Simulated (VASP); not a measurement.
Here is a VASP 6.6.1 calculation.

The input POSCAR:

```
BN
1.0
    2.5009753125      0.0000000000      0.0000000000
   -1.2504876563      2.1659081548      0.0000000000
    0.0000000000      0.0000000000      6.8741616654
B N
2 2
Direct
    0.3333333333      0.6666666667      0.2500000000
    0.6666666667      0.3333333333      0.7500000000
    0.3198899459      0.7033946843      0.7500000000
    0.6666666667      0.3333333333      0.2500000000
```

File INCAR.step1:

```
PREC = Accurate ; ENCUT = 520
ISMEAR = 0 ; SIGMA = 0.05
LREAL = False ; LASPH = True
NELM = 80 ; NBANDS = 16
GGA = PE ; ALGO = Normal
EDIFF = 1E-4 ; LWAVE = True
LCHARG = False
```

Contents of INCAR.step2:

```
PREC = Accurate ; ENCUT = 520
EDIFF = 1E-7 ; ISMEAR = 0
SIGMA = 0.05 ; LREAL = False
LASPH = True ; NELM = 80
ALGO = Normal ; ISIF = 2
LWAVE = False ; LCHARG = False
METAGGA = R2SCAN ; LMIXTAU = True
NBANDS = 16 ; ISTART = 1
```

KPOINTS

```
Automatic mesh
0
Gamma
  12 12 4
```

Potentials or basis: VASP PAW PBE potentials, release 64 (B, N).

The run is started by

```console
$ cat potpaw_PBE.64/B/POTCAR potpaw_PBE.64/N/POTCAR > POTCAR
$ cp INCAR.step1 INCAR
$ mpirun -np 1 vasp_std > vasp.out
$ cp INCAR.step2 INCAR
$ mpirun -np 1 vasp_std > vasp.out
```

(1) What does it give for the band gap on the k mesh?

(2) Predict the pressure.

(3) What does it give for the largest force?

## Answers

(1) 4.72 eV (least direct gap 5.21 eV).

(2) 2.5 GPa.

(3) 4.188 eV/Å.

Caveat: the cell differs from its parent crystal (atom 3 (N) moved -0.113 Å along Cartesian [1 -1 0]); the stress differs along the axes, from -1 to 8 GPa; the PAW data sets were made with another functional, which shifts forces and pressure a little.

Cost: the r2SCAN single point behind this (4 atoms in its input) took 3.8 min of wall time on one MPI rank of Intel Xeon 6975P-C (Granite Rapids). The host was shared with other jobs.
